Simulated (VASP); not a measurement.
## SiH2C: single point with r2SCAN

The system is SiH2C, a slab with vacuum.

```
C Si H
1.0
     3.10332    0.00000    0.00000
    -1.55166    2.68755    0.00000
     0.00000    0.00000   29.87067
C Si H
1 1 2
Cartesian
  0.0000 1.7917 10.2930
  1.5517 0.8959 9.7227
  0.0000 1.7917 11.3940
  1.5517 0.8959 8.2358
```

```json
{
 "Program": "VASP 6.6.1",
 "Task": "single point",
 "Functional": "r2SCAN",
 "Potentials or basis": "VASP PAW PBE potentials, release 64 (C, Si, H)",
 "Cutoff": "580 eV",
 "k mesh": "12 × 12 × 1",
 "Occupations": "gaussian, width 0.01 eV",
 "Spin": "no spin polarisation"
}
```

The largest force is 0.073 eV/Å and the band gap on the k mesh is 4.43 eV. The ionisation potential of the upper face is 4.66 eV.

Forces on the atoms (eV/Å):
```
C    0.000  0.000 -0.073
Si   0.000  0.000 -0.020
H    0.000  0.000  0.065
H    0.000  0.000  0.028
```

Levels at points of the mesh, in eV from the valence-band top:
```csv
k point,band 2,band 3,band 4,band 5,band 6,band 7,band 8,band 9
"(0.00, 0.00, 0.00)",-7.35,-2.49,0.00,0.00,4.43,4.96,5.64,6.32
"(0.50, 0.00, 0.00)",-7.46,-4.67,-2.37,-1.69,4.56,6.72,7.67,9.27
```

Wall time 8.5 min on 1 thread of Intel Xeon 8481C (shared host), peak memory 0.44 GiB.

Caveat: the PAW data sets were made with another functional, which shifts forces and pressure a little.
